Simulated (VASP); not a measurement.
Input of a VASP 6.6.1 run:

INCAR

```
PREC = Accurate ; ENCUT = 520
EDIFF = 1E-7 ; ISMEAR = 0
SIGMA = 0.1 ; LREAL = False
LASPH = True ; NELM = 60
ALGO = Fast ; ISIF = 2
LWAVE = False ; LCHARG = False
GGA = PE ; NBANDS = 31
```

The input KPOINTS:

```
Automatic mesh
0
Gamma
  8 8 6
```

Contents of POSCAR:

```
BaHfRe3B
1.0
    4.2504981600      0.0000000000      0.0000000000
    0.0000000000      4.2504981600      0.0000000000
    0.0000000000      0.0000000000      6.4444513399
Ba Hf Re B
1 1 3 1
Direct
    0.0000000000      0.0000000000      0.5387102137
    0.5000000000      0.5000000000      0.2722086007
    0.0000000000      0.5000000000      0.9853130409
    0.5000000000      0.0000000000      0.9853130409
    0.5000000000      0.5000000000      0.7621309602
    0.0000000000      0.0000000000      0.0667411637
```

Potentials or basis: VASP PAW PBE potentials, release 64 (Ba_sv, Hf_pv, Re, B).

Launch:

```bash
$ cat potpaw_PBE.64/Ba_sv/POTCAR potpaw_PBE.64/Hf_pv/POTCAR potpaw_PBE.64/Re/POTCAR potpaw_PBE.64/B/POTCAR > POTCAR
$ mpirun -np 1 vasp_std > vasp.out
```

Task: Predict the pressure.

Result: 0.1 GPa.

Task: What does it give for the largest force?

Result: 0.178 eV/Å.

Stress tensor (GPa, compression positive):
```
 0.24  0.00  0.00
 0.00  0.24  0.00
 0.00  0.00 -0.14
```

The PBE single point behind this (6 atoms in its input) took 3.8 min of wall time on one MPI rank of Intel Xeon 6975P-C (Granite Rapids). The host was shared, so the time is rough.
